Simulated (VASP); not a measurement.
Wanted: the native input for a VASP 6.6.1 run.

```
Task                   : single point
Functional             : r2SCAN
Potentials or basis    : VASP PAW PBE potentials, release 64 (Ta_pv, N)
Cutoff                 : 520 eV
k mesh                 : 12 × 12 × 12
Occupations            : gaussian, width 0.15 eV
Spin                   : no spin polarisation
Dipole correction      : no
Further INCAR settings : ALGO = Normal; EDIFF = 1e-06; NBANDS = 44
```

Crystal: Ta4N5.

```
Ta N
1.0
    -3.43270    3.43270    2.13188
     3.43270   -3.43270    2.13188
     3.43270    3.43270   -2.13188
Ta N
4 5
Direct
  0.78294 0.60561 0.38854
  0.39439 0.78294 0.17733
  0.60561 0.21706 0.82267
  0.21706 0.39439 0.61146
  0.50000 0.50000 0.00000
  0.90830 0.30852 0.21682
  0.69148 0.90830 0.59978
  0.30852 0.09170 0.40022
  0.09170 0.69148 0.78318
```

These files were run (other wordings do the same):

POSCAR

```
Ta4N5
1.0
   -3.4327044557      3.4327044557      2.1318811529
    3.4327044557     -3.4327044557      2.1318811529
    3.4327044557      3.4327044557     -2.1318811529
Ta N
4 5
Direct
    0.7829399314      0.6056050453      0.3885449767
    0.3943949547      0.7829399314      0.1773348861
    0.6056050453      0.2170600686      0.8226651139
    0.2170600686      0.3943949547      0.6114550233
    0.5000000000      0.5000000000      0.0000000000
    0.9082991208      0.3085216554      0.2168207762
    0.6914783446      0.9082991208      0.5997774654
    0.3085216554      0.0917008792      0.4002225346
    0.0917008792      0.6914783446      0.7831792238
```

INCAR.step1

```
SYSTEM = Ta4N5
  ALGO = Normal
  EDIFF = 1E-4
  ENCUT = 520
  GGA = PE
  ISMEAR = 0
  KPAR = 4
  LASPH = .True.
  LCHARG = .False.
  LREAL = .False.
  LWAVE = .True.
  NBANDS = 44
  NELM = 60
  PREC = Accurate
  SIGMA = 0.15
```

INCAR.step2

```
SYSTEM = Ta4N5
  ALGO = Normal
  EDIFF = 1E-6
  ENCUT = 520
  ISIF = 2
  ISMEAR = 0
  ISTART = 1
  KPAR = 4
  LASPH = .True.
  LCHARG = .False.
  LMIXTAU = .True.
  LREAL = .False.
  LWAVE = .False.
  METAGGA = R2SCAN
  NBANDS = 44
  NELM = 60
  PREC = Accurate
  SIGMA = 0.15
```

KPOINTS

```
k-points
0
Gamma
  12 12 12
  0 0 0
```

Potentials or basis: VASP PAW PBE potentials, release 64 (Ta_pv, N).

The run is started by

```console
$ cat potpaw_PBE.64/Ta_pv/POTCAR potpaw_PBE.64/N/POTCAR > POTCAR
$ cp INCAR.step1 INCAR
$ mpirun -np 4 vasp_std > vasp.out
$ cp INCAR.step2 INCAR
$ mpirun -np 4 vasp_std > vasp.out
```

It gave:

```json
{
 "Pressure": "1.5 GPa",
 "Largest force": "0.028 eV/Å",
 "Band gap on the k mesh": "zero (an odd number of electrons rules out a gap without spin polarisation)"
}
```

Caveat: the PAW data sets were made with another functional, which shifts forces and pressure a little; spin-orbit coupling is left out, which moves the levels of the heavy elements; an odd number of electrons without spin polarisation forces a metal; a magnetic or distorted state may lie lower.

Wall time 14 min on 4 MPI ranks on Intel(R) Xeon(R) Platinum 8488C (Sapphire Rapids), on a shared host, peak memory 0.84 GiB a rank.
